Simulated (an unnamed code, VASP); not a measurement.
**One calculation of TiC, two programs**

The input INCAR:

```
SYSTEM = TiC
ALGO = Normal ; EDIFF = 1E-6
ENCUT = 600 ; GGA = PS
GGA_COMPAT = .FALSE. ; ISIF = 2
ISMEAR = 1 ; LASPH = .TRUE.
LCHARG = .FALSE. ; LREAL = .FALSE.
LWAVE = .FALSE. ; NBANDS = 78
NELM = 120 ; PREC = Accurate
SIGMA = 0.1
```

Contents of KPOINTS:

```
k-points
0
G
  4 4 4
  0 0 0
```

The input POSCAR:

```
TiC
1.0
    0.0000000000      4.3323432233      4.3323432233
    4.3323432233      0.0000000000      4.3323432233
    4.3323432233      4.3323432233      0.0000000000
Ti C
8 8
Direct
    0.0000000000      0.0000000000      0.0000000000
    0.0000000000      0.0000000000      0.5000000000
    0.0000000000      0.5000000000      0.0000000000
    0.0000000000      0.5000000000      0.5000000000
    0.5000000000      0.0000000000      0.0000000000
    0.5000000000      0.0000000000      0.5000000000
    0.5000000000      0.5000000000      0.0000000000
    0.5000000000      0.5000000000      0.5000000000
    0.2500000000      0.2500000000      0.2500000000
    0.2500000000      0.2500000000      0.7500000000
    0.2500000000      0.7500000000      0.2500000000
    0.2500000000      0.7500000000      0.7500000000
    0.7500000000      0.2500000000      0.2500000000
    0.7500000000      0.2500000000      0.7500000000
    0.7500000000      0.7500000000      0.2500000000
    0.7500000000      0.7500000000      0.7500000000
```

Input for the unnamed code:

```yaml
crystal:
  lattice:
    - [0.0, 4.3323432233, 4.3323432233]
    - [4.3323432233, 0.0, 4.3323432233]
    - [4.3323432233, 4.3323432233, 0.0]
  atoms:
    - { symbol: Ti, position: [0.0, 0.0, 0.0] }
    - { symbol: C, position: [0.25, 0.25, 0.25] }
    - { symbol: Ti, position: [0.0, 0.0, 0.5] }
    - { symbol: C, position: [0.25, 0.25, 0.75] }
    - { symbol: Ti, position: [0.0, 0.5, 0.0] }
    - { symbol: C, position: [0.25, 0.75, 0.25] }
    - { symbol: Ti, position: [0.0, 0.5, 0.5] }
    - { symbol: C, position: [0.25, 0.75, 0.75] }
    - { symbol: Ti, position: [0.5, 0.0, 0.0] }
    - { symbol: C, position: [0.75, 0.25, 0.25] }
    - { symbol: Ti, position: [0.5, 0.0, 0.5] }
    - { symbol: C, position: [0.75, 0.25, 0.75] }
    - { symbol: Ti, position: [0.5, 0.5, 0.0] }
    - { symbol: C, position: [0.75, 0.75, 0.25] }
    - { symbol: Ti, position: [0.5, 0.5, 0.5] }
    - { symbol: C, position: [0.75, 0.75, 0.75] }
basis:
  ecutwfc: 420
  xc_grid: 2
hamiltonian:
  xc: pbesol
  pseudopotentials: { kind: paw, paw: { folder: soft_1 } }
kpoints:
  mp_grid: { grid: [4, 4, 4] }
scf:
  occupations: { method: methfessel_paxton, width: 0.1 }
  max_iter: 120
output:
  forces: true
  stress: true
```

Alike in both runs: task single point; functional PBEsol; k mesh 4 × 4 × 4; occupations methfessel-paxton of order 1, width 0.1 eV; no spin polarisation.

|  | VASP | unnamed code |
| --- | --- | --- |
| version | VASP 6.6.1 | unnamed code |
| potentials or method | VASP PAW PBE potentials, release 64 (Ti_sv, C) | plane-wave PAW DFT |
| plane-wave cutoff (eV) | 600 | 420 |
| valence electrons in the cell | 128 | 128 |

|  | VASP | unnamed code | unnamed code less VASP |
| --- | --- | --- | --- |
| pressure (GPa) | -6.7 | -6.9 | -0.24 |

VASP's potentials were made for PBE, not for PBEsol, and the unnamed code warns of the same on its side.

Time and hardware:

- unnamed code: 0.82 s of wall time on 8 threads of an Intel Xeon 6975P-C (Granite Rapids), started by `dft run input.yaml --threads 8 --pin off --max-ram 19783MiB --backend cpu --events-out ev --progress --plain --runs-dir out`.

Each time is that of a single run on a host shared with other jobs, which can slow it. A run may also have computed things that aren't shown. The unnamed code was a development build. These times show the scale of the cost.
